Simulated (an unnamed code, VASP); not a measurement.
# Two plane-wave programs on BiS7

```
Bi S
1.0
     6.82484    0.00000    0.00000
    -3.41242    5.91048    0.00000
     0.00000    0.00000    5.11051
Bi S
1 7
Direct
  0.00000 0.00000 0.50000
  0.51721 0.48279 0.18246
  0.51721 0.03441 0.18246
  0.96559 0.48279 0.18246
  0.48279 0.51721 0.81754
  0.03441 0.51721 0.81754
  0.48279 0.96559 0.81754
  0.00000 0.00000 0.00000
```

Alike in both runs: functional PBE; k mesh 3 × 3 × 3; occupations gaussian, width 0.2 eV; no spin polarisation.

The unnamed code relaxed the structure, and its values are those at the end. VASP's run is a single point on that final structure, the one shown.

|  | VASP | unnamed code |
| --- | --- | --- |
| version | VASP 6.6.1 | unnamed code |
| potentials or method | VASP PAW PBE potentials, release 64 (Bi_d, S) | scalar-relativistic, plane waves, PAW |
| plane-wave cutoff (eV) | 520 | 420 |
| valence electrons in the cell | 57 | 57 |

|  | VASP | unnamed code | unnamed code less VASP |
| --- | --- | --- | --- |
| gap on the k mesh at the Fermi level (eV) | none | none | - |
| pressure (GPa) | -0.5 | -0.1 | +0.39 |
| rms of the force components (eV/Å) | 0.124 | 0.011 | -0.1132 |

A gap of «none» marks a metal or a gap that the smearing closes. With one functional, cell and mesh, what is left measures potentials, basis and numerics.

The k mesh is coarse, so the values compare programs but aren't converged. Spin-orbit coupling is off throughout.

Run times:

|  | unnamed code | VASP |
| --- | --- | --- |
| wall time | 47 s | not given |
| run on | 1 thread | 1 core |
| processor | Intel Xeon at 2.7 GHz | Intel Xeon 8259CL |
| launch command | `dft run input.yaml --threads 1 --pin off --max-ram 2560MiB --backend cpu --events-out ev --progress --plain --runs-dir out` | `mpirun -np 1 vasp_std > vasp.out` |

Each time is that of a single run on a host shared with other jobs, which can slow it. The unnamed code's time covers its whole relaxation, of 7 steps. The unnamed code was a development build.
